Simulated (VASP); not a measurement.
# Si2Sn in VASP: single point with PBE

Aim: the single point of Si2Sn with PBE.

Everything below comes from runs of VASP 6.6.1. Logs are shortened: lines on timing, memory, paths and dates and some standing lists are left out, and cuts for length are marked.

## (1) The cell of the first run

The cell holds a slab with vacuum, 3 atoms: a = 2.963 Å, b = 2.963 Å, c = 14.235 Å, α = 90.00°, β = 90.00°, γ = 120.00°.

The cell was generated, and may not be a known phase.

## (2) Single point, PBE

INCAR

```
ALGO     = Normal         # electronic algorithm
EDIFF    = 1E-6           # SCF threshold, eV
ENCUT    = 500            # plane-wave cutoff, eV
GGA      = PE             # functional
GGA_COMPAT= F            
ISIF     = 2              # what is computed and relaxed
ISMEAR   = 0              # smearing method
LASPH    = T              # aspherical terms in the spheres
LCHARG   = T              # write CHGCAR
LELF     = T              # ELF
LREAL    = F              # projectors in reciprocal space
LVHAR    = T            
LWAVE    = F              # write WAVECAR
NBANDS   = 18             # bands
NELM     = 120            # most SCF steps
PREC     = Accurate       # precision mode
SIGMA    = 0.2            # smearing width, eV
```

KPOINTS

```
k-points
0
Gamma
  8 8 2
```

POSCAR

```
Si2Sn
1.0
    2.9632636883      0.0000000000      0.0000000000
   -1.4816318442      2.5662616322      0.0000000000
    0.0000000000      0.0000000000     14.2345151507
Si Sn
2 1
Direct
    0.3333333333      0.6666666667      0.8135642324
    0.3333333333      0.6666666667      0.1864357676
    0.0000000000      0.0000000000      0.0000000000
```

Potentials or basis: VASP PAW PBE potentials, release 64 (Si, Sn_d).

Command:

```sh
$ cat potpaw_PBE.64/Si/POTCAR potpaw_PBE.64/Sn_d/POTCAR > POTCAR
$ mpirun -np 1 vasp_std > vasp.out
```

OUTCAR:

```text
EDIFF = 1E-6
   ENCUT = 500
   GGA = PE
   ISIF = 2
   ISMEAR = 0
   LASPH = T
   LREAL = F
   NELM = 120
   PREC = Accurate

 ion  position               nearest neighbor table
   1  0.333  0.667  0.814-   3 3.16   3 3.16   3 3.16
   2  0.333  0.667  0.186-   3 3.16   3 3.16   3 3.16
   3  0.000  0.000  0.000-   1 3.16   2 3.16   1 3.16   2 3.16   1 3.16   2 3.16

  LATTYP: Found a hexagonal cell.
 ALAT       =     2.9632636883
 C/A-ratio  =     4.8036613167

  Lattice vectors:

 A1 = (   2.9632636883,   0.0000000000,   0.0000000000)
 A2 = (  -1.4816318442,   2.5662616322,   0.0000000000)
 A3 = (   0.0000000000,   0.0000000000,  14.2345151507)

Analysis of symmetry for initial positions (statically):
=====================================================================
 Subroutine PRICEL returns:
 Original cell was already a primitive cell.

 Routine SETGRP: Setting up the symmetry group for a
 hexagonal supercell.

 Subroutine GETGRP returns: Found 12 space group operations
 (whereof 12 operations were pure point group operations)
 out of a pool of 24 trial point group operations.

The static configuration has the point symmetry D_3h.

Analysis of symmetry for dynamics (positions and initial velocities):
=====================================================================
 Subroutine PRICEL returns:
 Original cell was already a primitive cell.

 Routine SETGRP: Setting up the symmetry group for a
 hexagonal supercell.

 Subroutine GETGRP returns: Found 12 space group operations
 (whereof 12 operations were pure point group operations)
 out of a pool of 24 trial point group operations.

The dynamic configuration has the point symmetry D_3h.

 Subroutine INISYM returns: Found 12 space group operations
 (whereof 12 operations are pure point group operations),
 and found     1 'primitive' translations

----------------------------------------------------------------------------------------

                                     Primitive cell

  volume of cell :     108.2465

  direct lattice vectors                    reciprocal lattice vectors
     2.963263688  0.000000000  0.000000000     0.337465749  0.194835941  0.000000000
    -1.481631844  2.566261632  0.000000000     0.000000000  0.389671882  0.000000000
     0.000000000  0.000000000 14.234515151     0.000000000  0.000000000  0.070251778

  length of vectors
     2.963263688  2.963263688 14.234515151     0.389671882  0.389671882  0.070251778

  position of ions in fractional coordinates (direct lattice)
     0.333333333  0.666666667  0.813564232
     0.333333333  0.666666667  0.186435768
     0.000000000  0.000000000  0.000000000

  ion indices of the primitive-cell ions
   primitive index   ion index
                 1           1
                 2           2
                 3           3

----------------------------------------------------------------------------------------

 KPOINTS: k-points

Automatic generation of k-mesh.
 Grid dimensions read from file:
 generate k-points for:    8    8    2

 Generating k-lattice:

  Cartesian coordinates                     Fractional coordinates (reciprocal lattice)
     0.042183219  0.024354493  0.000000000     0.125000000  0.000000000  0.000000000
     0.000000000  0.048708985  0.000000000     0.000000000  0.125000000  0.000000000
     0.000000000  0.000000000  0.035125889     0.000000000  0.000000000  0.500000000

  Length of vectors
     0.048708985  0.048708985  0.035125889

  Shift w.r.t. Gamma in fractional coordinates (k-lattice)
     0.000000000  0.000000000  0.000000000

 Subroutine IBZKPT returns following result:
 ===========================================

 Found     20 irreducible k-points:

 Following reciprocal coordinates:
            Coordinates               Weight
  0.000000  0.000000  0.000000      1.000000
  0.125000 -0.000000  0.000000      6.000000
  0.250000 -0.000000  0.000000      6.000000
  0.375000  0.000000  0.000000      6.000000
  0.500000 -0.000000  0.000000      3.000000
  0.125000  0.125000  0.000000      6.000000
[... 12 lines left out ...]
  0.250000  0.250000  0.500000      6.000000
  0.375000  0.250000  0.500000      6.000000
   k-points           NKPTS =     20   k-points in BZ     NKDIM =     20   number of bands    NBANDS=     18
   number of dos      NEDOS =    301   number of ions     NIONS =      3
   total plane-waves  NPLWV =  62208
   dimension x,y,z NGX =    24 NGY =   24 NGZ =  108
   dimension x,y,z NGXF=    48 NGYF=   48 NGZF=  216
   ions per type =               2   1
   NGX,Y,Z   is equivalent  to a cutoff of  13.46, 13.46, 12.61 a.u.
   NGXF,Y,Z  is equivalent  to a cutoff of  26.93, 26.93, 25.23 a.u.
 SYSTEM =  unknown system
   PREC   = accura    normal or accurate (medium, high low for compatibility)
   ISTART =      0    job   : 0-new  1-cont  2-samecut
   ICHARG =      2    charge: 1-file 2-atom 10-const
   ISPIN  =      1    spin polarized calculation?
   LNONCOLLINEAR =      F non collinear calculations
   LSORBIT =      F    spin-orbit coupling
   LASPH  =      T    aspherical Exc in radial PAW
   ENCUT  =  500.0 eV  36.75 Ry    6.06 a.u.   5.40  5.40 25.95*2*pi/ulx,y,z
   NELM   =    120;   NELMIN=  2; NELMDL= -5     # of ELM steps
   EDIFF  = 0.1E-05   stopping-criterion for ELM
   LREAL  =      F    real-space projection
   EDIFFG = 0.1E-04   stopping-criterion for IOM
   NSW    =      0    number of steps for IOM
   IBRION =     -1    ionic relax: 0-MD 1-quasi-New 2-CG
   NFREE  =      0    steps in history (QN), initial steepest desc. (CG)
   ISIF   =      2    stress and relaxation
   ISYM   =      2    0-nonsym 1-usesym 2-fastsym
   POTIM  = 0.5000    time-step for ionic-motion
   TEBEG  =    0.0;   TEEND  =   0.0 temperature during run
   PSTRESS=    0.0 pullay stress
   NELECT =      22.0000    total number of electrons
   NUPDOWN=      -1.0000    fix difference up-down
   EMIN   =  10.00;   EMAX   =-10.00  energy-range for DOS
   EFERMI =   0.00;   METHOD = LEGACY
   ISMEAR =     0;   SIGMA  =   0.20  broadening in eV -4-tet -1-fermi 0-gaus
   EFERMI_NEDOS =   21; number of points for ismear=-14 and -15
   IALGO  =     38    algorithm
   IMIX   =      4    mixing-type and parameters
     AMIX     =   0.40;   BMIX     =  1.00
     AMIX_MAG =   1.60;   BMIX_MAG =  1.00
  volume/ion in A,a.u.               =      36.08       243.49
  Fermi-wavevector in a.u.,A,eV,Ry     =   0.962523  1.818905 12.605123  0.926450
  Thomas-Fermi vector in A             =   2.091989
   LORBIT       =      0    0 simple, 1 ext, 2 COOP (PROOUT), +10 PAW based schemes
   GGA     = PE    functional components
   LHFCALC =     F    Hartree Fock is set to
   AEXX    =    0.0000 exact exchange contribution
   IVDW    =     0    specifies the selected vdW correction
   LEPSILON=     F    determine dielectric tensor
   LRPA    =     F    only Hartree local field effects (RPA)
 non-spin polarized calculation
 Gauss-broadening in eV      SIGMA  =   0.20
  energy-cutoff  :      500.00
  volume of cell :      108.25
 maximum number of plane-waves:      2811
 NGX is ok and might be reduce to    24

 number of electron      22.0000006 magnetization

 Free energy of the ion-electron system (eV)
  ---------------------------------------------------
  ext. energy  EPLUGINS =         0.00000000
  ---------------------------------------------------
  free energy    TOTEN  =       -11.96900236 eV

  energy without entropy =      -11.89780335  energy(sigma->0) =      -11.93340285

 E-fermi :   2.5899     XC(G=0):  -6.8818

 val. band max:        2.5894178661   @ k =   0.3750   0.1250   0.5000
 cond. band min:       2.5901111869   @ k =   0.3750   0.1250   0.0000
 fundamental gap:      0.0006933208
 Fermi energy:         2.5899169939

 k-point     1 :       0.0000    0.0000    0.0000
  band No.  band energies     occupation
      1     -19.2536      2.00000
      2     -19.2322      2.00000
      3     -19.2322      2.00000
      4     -18.9145      2.00000
      5     -18.9145      2.00000
      6      -9.6997      2.00000
[... 10 lines left out ...]
     17      10.3168      0.00000
     18      10.3168      0.00000

 k-point     2 :       0.1250   -0.0000    0.0000
  band No.  band energies     occupation
      1     -19.2629      2.00000
      2     -19.1944      2.00000
      3     -19.1710      2.00000
      4     -18.9522      2.00000
      5     -18.9226      2.00000
      6      -9.3320      2.00000
[... 10 lines left out ...]
     17       9.4068      0.00000
     18      10.4115      0.00000

 k-point     3 :       0.2500   -0.0000    0.0000
  band No.  band energies     occupation
      1     -19.3269      2.00000
      2     -19.0647      2.00000
      3     -19.0412      2.00000
      4     -19.0205      2.00000
      5     -18.9420      2.00000
      6      -8.2162      2.00000
[... 10 lines left out ...]
     17       8.1479      0.00000
     18       9.7827      0.00000

 k-point     4 :       0.3750    0.0000    0.0000
  band No.  band energies     occupation
      1     -19.3920      2.00000
      2     -19.1273      2.00000
      3     -18.9615      2.00000
      4     -18.9386      2.00000
      5     -18.8659      2.00000
      6      -6.3432      2.00000
[... 291 lines left out ...]
      4     -18.9279      2.00000
      5     -18.8430      2.00000
      6      -4.8724      2.00000
[... 10 lines left out ...]
     17       6.7999      0.00000
     18       9.2250      0.00000

 k-point    19 :       0.2500    0.2500    0.5000
  band No.  band energies     occupation
      1     -19.2089      2.00000
      2     -19.1150      2.00000
      3     -19.0542      2.00000
      4     -19.0177      2.00000
      5     -18.8572      2.00000
      6      -5.2298      2.00000
[... 10 lines left out ...]
     17       6.7913      0.00000
     18       9.2704      0.00000

 k-point    20 :       0.3750    0.2500    0.5000
  band No.  band energies     occupation
      1     -19.1763      2.00000
      2     -19.1157      2.00000
      3     -19.0475      2.00000
      4     -18.9672      2.00000
      5     -18.9196      2.00000
      6      -3.0659      2.00000
[... 10 lines left out ...]
     17       5.9413      0.00000
     18       8.5871      0.00000

------------------------ aborting loop because EDIFF is reached ----------------------------------------

  FORCE on cell =-STRESS in cart. coord.  units (eV):
  Direction    XX          YY          ZZ          XY          YZ          ZX
  --------------------------------------------------------------------------------------
  -------------------------------------------------------------------------------------
  Total       -0.1578077     -0.1578077     -0.0030294      0.0000000     -0.0000000     -0.0000000
  in kB       -2.3357415     -2.3357415     -0.0448394      0.0000000     -0.0000000     -0.0000000
  external PRESSURE =      -1.5721075 kB  Pullay stress =       0.0000000 kB

 VOLUME and BASIS-vectors are now :
 -----------------------------------------------------------------------------
  energy-cutoff  :      500.00
  volume of cell :      108.25
      direct lattice vectors                 reciprocal lattice vectors
     2.963263688  0.000000000  0.000000000     0.337465749  0.194835941  0.000000000
    -1.481631844  2.566261632  0.000000000     0.000000000  0.389671882  0.000000000
     0.000000000  0.000000000 14.234515151     0.000000000  0.000000000  0.070251778

 POSITION                                       TOTAL-FORCE (eV/Angst)
 -----------------------------------------------------------------------------------
     -0.00000      1.71084     11.58069        -0.000000      0.000000     -0.001874
     -0.00000      1.71084      2.65382        -0.000000     -0.000000      0.001874
      0.00000      0.00000      0.00000         0.000000      0.000000      0.000000
 -----------------------------------------------------------------------------------
    total drift:                               -0.000000      0.000000     -0.000000

  FREE ENERGIE OF THE ION-ELECTRON SYSTEM (eV)
  ---------------------------------------------------
  free  energy   TOTEN  =       -11.9690023556 eV

  energy  without entropy=      -11.8978033542  energy(sigma->0) =      -11.93340285
```

It took 31 s on 1 thread of Intel Xeon 8481C, shared host; peak memory 0.24 GiB.

Results:

```
Free energy            : -11.9690 eV
Band gap on the k mesh : zero (bands 11 and 12 overlap by 4.28 eV)
```

Caveat: there is no dipole correction, which matters where the two faces differ; spin-orbit coupling is left out, which moves the levels of the heavy elements.
